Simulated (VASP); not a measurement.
The system is Rh.

```
CELL_PARAMETERS angstrom
0.00000 1.87597 1.87597
1.87597 0.00000 1.87597
1.87597 1.87597 0.00000
ATOMIC_POSITIONS crystal
Rh 0.00000 0.00000 0.00000
```

Base run:

* Program: VASP 6.6.1
* Functional: PBE
* Potentials or basis: VASP PAW PBE potentials, release 64 (Rh_pv)
* Cutoff: 520 eV
* k mesh: 22 × 22 × 22
* Occupations: gaussian, width 0.15 eV
* Spin: collinear spin, ferromagnetic start
* Starting moments: [1.0] μB
* Fixed moment: 1 μB

Its results: pressure 26.9 GPa; site moments Rh +0.99 μB.

Q: The run is repeated on the same cell with these changes: fixed moment from 1 μB to 0.25 μB; moments at the start from [1.0] to [0.25]. What comes out?

A: Pressure 19.3 GPa; site moments Rh +0.25 μB.

Caveats: the cell stands under pressure; the total moment is fixed, so each spin has its own Fermi level and the state may be an excited one.

Time and hardware: two timed runs behind this (PBE single point) took 74 s of wall time each, on one MPI rank of AMD EPYC 9R45 (Zen 5). Launch command: `mpirun -np 1 vasp_std > vasp.out`. The hosts were shared with other jobs.
